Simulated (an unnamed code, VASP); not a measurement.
## As3O: VASP beside the unnamed code

INCAR

```
ALGO     = Normal         # electronic algorithm
EDIFF    = 1E-7           # SCF threshold, eV
EDIFFG   = -0.04          # ionic threshold
ENCUT    = 600            # plane-wave cutoff, eV
GGA      = PE             # functional
IBRION   = 2              # ionic algorithm
ISIF     = 3              # what is computed and relaxed
ISMEAR   = 0              # smearing method
LASPH    = True           # aspherical terms in the spheres
LCHARG   = False          # write CHGCAR
LREAL    = False          # projectors in reciprocal space
LWAVE    = False          # write WAVECAR
NELM     = 60             # most SCF steps
NSW      = 90             # ionic steps
PREC     = Accurate       # precision mode
SIGMA    = 0.1            # smearing width, eV
```

The input KPOINTS:

```
k-points
0
Gamma
  6 6 4
```

POSCAR

```
As3O
1.0
    5.2857274984      0.0000000000      0.0000000000
   -2.6428637492      4.5775742911      0.0000000000
    0.0000000000      0.0000000000      5.1918918235
As O
6 2
Direct
    0.3727931008      0.0000000000      0.2500000000
    0.3727931008      0.3727931008      0.7500000000
    0.0000000000      0.3727931008      0.2500000000
    0.6272068992      0.0000000000      0.7500000000
    0.6272068992      0.6272068992      0.2500000000
    0.0000000000      0.6272068992      0.7500000000
    0.0000000000      0.0000000000      0.0000000000
    0.0000000000      0.0000000000      0.5000000000
```

Input for the unnamed code:

```yaml
crystal:
  lattice:
    - [5.2857274984, 0.0, 0.0]
    - [-2.6428637492, 4.5775742911, 0.0]
    - [0.0, 0.0, 5.1918918235]
  atoms:
    - { symbol: As, position: [0.3727931008, 0.0, 0.25] }
    - { symbol: As, position: [0.3727931008, 0.3727931008, 0.75] }
    - { symbol: As, position: [0.0, 0.3727931008, 0.25] }
    - { symbol: As, position: [0.6272068992, 0.0, 0.75] }
    - { symbol: As, position: [0.6272068992, 0.6272068992, 0.25] }
    - { symbol: As, position: [0.0, 0.6272068992, 0.75] }
    - { symbol: O, position: [0.0, 0.0, 0.0] }
    - { symbol: O, position: [0.0, 0.0, 0.5] }
basis:
  ecutwfc: 420
kpoints:
  mp_grid: { grid: [6, 6, 4] }
hamiltonian:
  xc: pbe
scf:
  occupations: { method: gaussian, width: 0.1 }
  lower_state_search: "off"
output:
  forces: true
  stress: true
  eigenvalues: true
relax:
  adjacent_minimum: "off"
  f_tol: 0.04
  max_steps: 70
  cell: { stress_tol: 0.4 }
```

Change from the starting cell: species swapped into the Cs3O type (P6_3/mcm, No. 193).

Alike in both runs: task relaxation of cell and atoms; functional PBE; k mesh 6 × 6 × 4; occupations gaussian, width 0.1 eV; no spin polarisation.

|  | VASP | unnamed code |
| --- | --- | --- |
| version | VASP 6.6.1 | unnamed code |
| potentials or method | VASP PAW PBE potentials, release 64 (As, O) | scalar-relativistic, plane waves, PAW |
| plane-wave cutoff (eV) | 600 | 420 |
| valence electrons in the cell | 42 | 102 |

```tsv
	VASP	unnamed code	unnamed code less VASP
gap on the k mesh at the Fermi level, each at its own relaxed structure (eV)	none	none	-
relaxed volume (Å³/atom)	15.88	15.90	+0.015
relaxed length of the cell vector where the two differ most in proportion (Å)	5.288	5.293	+0.0044
```

A gap of «none» marks a metal or a gap that the smearing closes. VASP's potentials hold 42 valence electrons a cell and the unnamed code's 102, so a difference there can come from the potentials and not from the codes.

Cost of the runs:

- unnamed code: 27 s of wall time on 1 thread of an AMD EPYC 7B13 (Zen 3), started by `dft run input.yaml --threads 1 --pin off --max-ram 2560MiB --backend cpu --events-out ev --progress --plain --runs-dir out`.

Each run was timed once on a host shared with other jobs, which can slow it. The unnamed code's time covers its whole relaxation, of 4 steps. The unnamed code was a development build.
